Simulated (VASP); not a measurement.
# Ga3Se (P1) in VASP: single point with PBE

Aim: the single point of Ga3Se with PBE.

All numbers are computed with VASP 6.6.1; they aren't measurements. Logs are shortened: lines on timing, memory, paths and dates and some standing lists are left out, and cuts for length are marked.

### 1 The cell of the first run

The typed cell holds 4 atoms: a = 4.492 Å, b = 4.448 Å, c = 4.388 Å, α = 90.56°, β = 89.56°, γ = 89.15°.

### 2 Single point, PBE

The input, INCAR:

```
SYSTEM = Ga3Se
PREC = Accurate
ENCUT = 500
EDIFF = 1E-6
ISMEAR = 0
SIGMA = 0.1
LREAL = .FALSE.
LASPH = .TRUE.
NELM = 120
ALGO = Normal
ISIF = 2
LWAVE = .FALSE.
LCHARG = .TRUE.
GGA = PE
LELF = .TRUE.
LVHAR = .TRUE.
NBANDS = 30
GGA_COMPAT = .FALSE.
```

The input, KPOINTS:

```
Automatic mesh
0
G
  1 1 1
  0 0 0
```

The input, POSCAR:

```
Ga3Se
1.0
    4.4921562862      0.0332198320      0.0170783779
    0.0332198320      4.4473301039     -0.0215879250
    0.0170783779     -0.0215879250      4.3876386072
Ga Se
3 1
Direct
   -0.0173132060      0.5036213346      0.4980342700
    0.5069960751      0.0016751679      0.5053841053
    0.5018340662      0.5098205774     -0.0060969037
    0.0164057925      0.0105678324      0.0090031242
```

Potentials or basis: VASP PAW PBE potentials, release 64 (Ga_d, Se).

Command:

```bash
$ cat potpaw_PBE.64/Ga_d/POTCAR potpaw_PBE.64/Se/POTCAR > POTCAR
$ mpirun -np 1 vasp_gam > vasp.out
```

OUTCAR:

```text
SYSTEM = Ga3Se
   PREC = Accurate
   ENCUT = 500
   EDIFF = 1E-6
   ISMEAR = 0
   LREAL = .FALSE.
   LASPH = .TRUE.
   NELM = 120
   ISIF = 2
   GGA = PE

 ion  position               nearest neighbor table
   1  0.983  0.504  0.498-
   2  0.507  0.002  0.505-
   3  0.502  0.510  0.994-
   4  0.016  0.011  0.009-

  LATTYP: Found a triclinic cell.
 ALAT       =     7.7007988175
 B/A-ratio  =     1.2825570836
 C/A-ratio  =     0.5833565694
 COS(alpha) =     0.0001188016
 COS(beta)  =     0.5791459383
 COS(gamma) =     0.7738814474

  Lattice vectors:

 A1 = (  -4.4760148321,   4.4356981969,  -4.4263049101)
 A2 = (  -0.0009369238,   4.4905059539,  -8.7968651394)
 A3 = (  -4.4921562862,  -0.0332198320,  -0.0170783779)

Analysis of symmetry for initial positions (statically):
=====================================================================
 Subroutine PRICEL returns:
 Original cell was already a primitive cell.

 Routine SETGRP: Setting up the symmetry group for a
 triclinic supercell.

 Subroutine GETGRP returns: Found  1 space group operations
 (whereof  1 operations were pure point group operations)
 out of a pool of  2 trial point group operations.

The static configuration has the point symmetry C_1 .

Analysis of symmetry for dynamics (positions and initial velocities):
=====================================================================
 Subroutine PRICEL returns:
 Original cell was already a primitive cell.

 Routine SETGRP: Setting up the symmetry group for a
 triclinic supercell.

 Subroutine GETGRP returns: Found  1 space group operations
 (whereof  1 operations were pure point group operations)
 out of a pool of  2 trial point group operations.

The dynamic configuration has the point symmetry C_1 .

 Subroutine INISYM returns: Found  1 space group operations
 (whereof  1 operations are pure point group operations),
 and found     1 'primitive' translations

----------------------------------------------------------------------------------------

                                     Primitive cell

  volume of cell :      87.6484

  direct lattice vectors                    reciprocal lattice vectors
     4.492156286  0.033219832  0.017078378     0.222625897 -0.001667175 -0.000874748
     0.033219832  4.447330104 -0.021587925    -0.001667175  0.224871864  0.001112897
     0.017078378 -0.021587925  4.387638607    -0.000874748  0.001112897  0.227921908

  length of vectors
     4.492311580  4.447506565  4.387724952     0.222633858  0.224880797  0.227926304

  position of ions in fractional coordinates (direct lattice)
     0.982686794  0.503621335  0.498034270
     0.506996075  0.001675168  0.505384105
     0.501834066  0.509820577  0.993903096
     0.016405793  0.010567832  0.009003124

  ion indices of the primitive-cell ions
   primitive index   ion index
                 1           1
                 2           2
                 3           3
                 4           4

----------------------------------------------------------------------------------------

 KPOINTS: Automatic mesh

Automatic generation of k-mesh.
 Grid dimensions read from file:
 generate k-points for:    1    1    1

 Generating k-lattice:

  Cartesian coordinates                     Fractional coordinates (reciprocal lattice)
     0.222625897 -0.001667175 -0.000874748     1.000000000 -0.000000000  0.000000000
    -0.001667175  0.224871864  0.001112897    -0.000000000  1.000000000  0.000000000
    -0.000874748  0.001112897  0.227921908     0.000000000 -0.000000000  1.000000000

  Length of vectors
     0.222633858  0.224880797  0.227926304

  Shift w.r.t. Gamma in fractional coordinates (k-lattice)
     0.000000000  0.000000000  0.000000000

 Subroutine IBZKPT returns following result:
 ===========================================

 Found      1 irreducible k-points:

 Following reciprocal coordinates:
            Coordinates               Weight
  0.000000  0.000000  0.000000      1.000000
   k-points           NKPTS =      1   k-points in BZ     NKDIM =      1   number of bands    NBANDS=     30
   number of dos      NEDOS =    301   number of ions     NIONS =      4
   total plane-waves  NPLWV =  36864
   dimension x,y,z NGX =    36 NGY =   32 NGZ =   32
   dimension x,y,z NGXF=    72 NGYF=   64 NGZF=   64
   ions per type =               3   1
   NGX,Y,Z   is equivalent  to a cutoff of  13.32, 11.96, 12.12 a.u.
   NGXF,Y,Z  is equivalent  to a cutoff of  26.64, 23.92, 24.25 a.u.
 SYSTEM =  Ga3Se
   PREC   = accura    normal or accurate (medium, high low for compatibility)
   ISTART =      0    job   : 0-new  1-cont  2-samecut
   ICHARG =      2    charge: 1-file 2-atom 10-const
   ISPIN  =      1    spin polarized calculation?
   LNONCOLLINEAR =      F non collinear calculations
   LSORBIT =      F    spin-orbit coupling
   LASPH  =      T    aspherical Exc in radial PAW
   ENCUT  =  500.0 eV  36.75 Ry    6.06 a.u.   8.19  8.11  8.00*2*pi/ulx,y,z
   NELM   =    120;   NELMIN=  2; NELMDL= -5     # of ELM steps
   EDIFF  = 0.1E-05   stopping-criterion for ELM
   LREAL  =      F    real-space projection
   EDIFFG = 0.1E-04   stopping-criterion for IOM
   NSW    =      0    number of steps for IOM
   IBRION =     -1    ionic relax: 0-MD 1-quasi-New 2-CG
   NFREE  =      0    steps in history (QN), initial steepest desc. (CG)
   ISIF   =      2    stress and relaxation
   ISYM   =      2    0-nonsym 1-usesym 2-fastsym
   POTIM  = 0.5000    time-step for ionic-motion
   TEBEG  =    0.0;   TEEND  =   0.0 temperature during run
   PSTRESS=    0.0 pullay stress
   NELECT =      45.0000    total number of electrons
   NUPDOWN=      -1.0000    fix difference up-down
   EMIN   =  10.00;   EMAX   =-10.00  energy-range for DOS
   EFERMI =   0.00;   METHOD = LEGACY
   ISMEAR =     0;   SIGMA  =   0.10  broadening in eV -4-tet -1-fermi 0-gaus
   EFERMI_NEDOS =   21; number of points for ismear=-14 and -15
   IALGO  =     38    algorithm
   IMIX   =      4    mixing-type and parameters
     AMIX     =   0.40;   BMIX     =  1.00
     AMIX_MAG =   1.60;   BMIX_MAG =  1.00
  volume/ion in A,a.u.               =      21.91       147.87
  Fermi-wavevector in a.u.,A,eV,Ry     =   1.310884  2.477212 23.380483  1.718417
  Thomas-Fermi vector in A             =   2.441384
   LORBIT       =      0    0 simple, 1 ext, 2 COOP (PROOUT), +10 PAW based schemes
   GGA     = PE    functional components
   LHFCALC =     F    Hartree Fock is set to
   AEXX    =    0.0000 exact exchange contribution
   IVDW    =     0    specifies the selected vdW correction
   LEPSILON=     F    determine dielectric tensor
   LRPA    =     F    only Hartree local field effects (RPA)
 non-spin polarized calculation
 Gauss-broadening in eV      SIGMA  =   0.10
  energy-cutoff  :      500.00
  volume of cell :       87.65
 maximum number of plane-waves:      1108
 NGX is ok and might be reduce to    36
   NGX = 17   NGY = 17   NGZ = 15

 number of electron      44.9999994 magnetization

 Free energy of the ion-electron system (eV)
  ---------------------------------------------------
  ext. energy  EPLUGINS =         0.00000000
  ---------------------------------------------------
  free energy    TOTEN  =        -9.93512284 eV

  energy without entropy =       -9.84944151  energy(sigma->0) =       -9.89228218

 E-fermi :   5.9690     XC(G=0): -10.1822

 val. band max:        1.9880671657   @ k =   0.0000   0.0000   0.0000
 cond. band min:       5.9961185940   @ k =   0.0000   0.0000   0.0000
 fundamental gap:      4.0080514283
 Fermi energy:         5.9689881398

 k-point     1 :       0.0000    0.0000    0.0000
  band No.  band energies     occupation
      1     -10.2503      2.00000
      2     -10.2132      2.00000
      3     -10.1941      2.00000
      4     -10.1308      2.00000
      5     -10.0950      2.00000
      6     -10.0376      2.00000
      7     -10.0315      2.00000
      8     -10.0018      2.00000
      9      -9.9689      2.00000
     10      -9.9653      2.00000
     11      -9.9608      2.00000
     12      -9.9290      2.00000
     13      -9.9085      2.00000
     14      -9.9002      2.00000
     15      -9.8570      2.00000
     16      -9.0673      2.00000
     17      -2.9430      2.00000
     18       0.6026      2.00000
     19       0.8681      2.00000
     20       0.9092      2.00000
     21       1.8350      2.00000
     22       1.9881      2.00000
     23       5.9961      0.70121
     24       6.0428      0.29642
     25       6.1839      0.00237
     26       8.9939      0.00000
     27       9.1622      0.00000
     28       9.1830      0.00000
     29      10.4566      0.00000
     30      11.5222      0.00000

------------------------ aborting loop because EDIFF is reached ----------------------------------------

  FORCE on cell =-STRESS in cart. coord.  units (eV):
  Direction    XX          YY          ZZ          XY          YZ          ZX
  --------------------------------------------------------------------------------------
  -------------------------------------------------------------------------------------
  Total        3.7583248      4.5711459      3.7032025      4.5087059     -1.6238577      0.9756488
  in kB       68.7006320     83.5586667     67.6930184     82.4172900    -29.6834501     17.8344596
  external PRESSURE =      73.3174390 kB  Pullay stress =       0.0000000 kB

 VOLUME and BASIS-vectors are now :
 -----------------------------------------------------------------------------
  energy-cutoff  :      500.00
  volume of cell :       87.65
      direct lattice vectors                 reciprocal lattice vectors
     4.492156286  0.033219832  0.017078378     0.222625897 -0.001667175 -0.000874748
     0.033219832  4.447330104 -0.021587925    -0.001667175  0.224871864  0.001112897
     0.017078378 -0.021587925  4.387638607    -0.000874748  0.001112897  0.227921908

 POSITION                                       TOTAL-FORCE (eV/Angst)
 -----------------------------------------------------------------------------------
      4.43962      2.26166      2.19110         0.760643      0.175295      0.064814
      2.28619      0.01338      2.22607        -0.093980      0.168373     -0.101114
      2.28823      2.26255      4.35845        -0.099766     -0.110943      0.279840
      0.07420      0.04735      0.03955        -0.566896     -0.232725     -0.243539
 -----------------------------------------------------------------------------------
    total drift:                               -0.000300      0.000713      0.000099

  FREE ENERGIE OF THE ION-ELECTRON SYSTEM (eV)
  ---------------------------------------------------
  free  energy   TOTEN  =        -9.9351228440 eV

  energy  without entropy=       -9.8494415120  energy(sigma->0) =       -9.89228218
```

Wall time 12 s (1 thread of Intel Xeon 8481C, shared host); peak memory 0.17 GiB.

What came out:

```
Free energy            : -9.9351 eV
Pressure               : 7.3 GPa
Largest force          : 0.783 eV/Å
Band gap on the k mesh : zero (an odd number of electrons rules out a gap without spin polarisation)
```

Forces on the atoms (eV/Å):
```
Ga   0.761  0.175  0.065
Ga  -0.094  0.168 -0.101
Ga  -0.100 -0.111  0.280
Se  -0.567 -0.233 -0.244
```

Levels at points of the mesh, in eV from the Fermi level:
```
           k point  band 20  band 21  band 22  band 23  band 24  band 25
(0.00, 0.00, 0.00)    -5.06    -4.13    -3.98     0.03     0.07     0.21
```

Caveat: the k points lie up to 1.43 Å⁻¹ apart, too coarse for converged energies and pressures of a metal.

The gap in the log of VASP goes by the Fermi energy; the results here count the filled bands.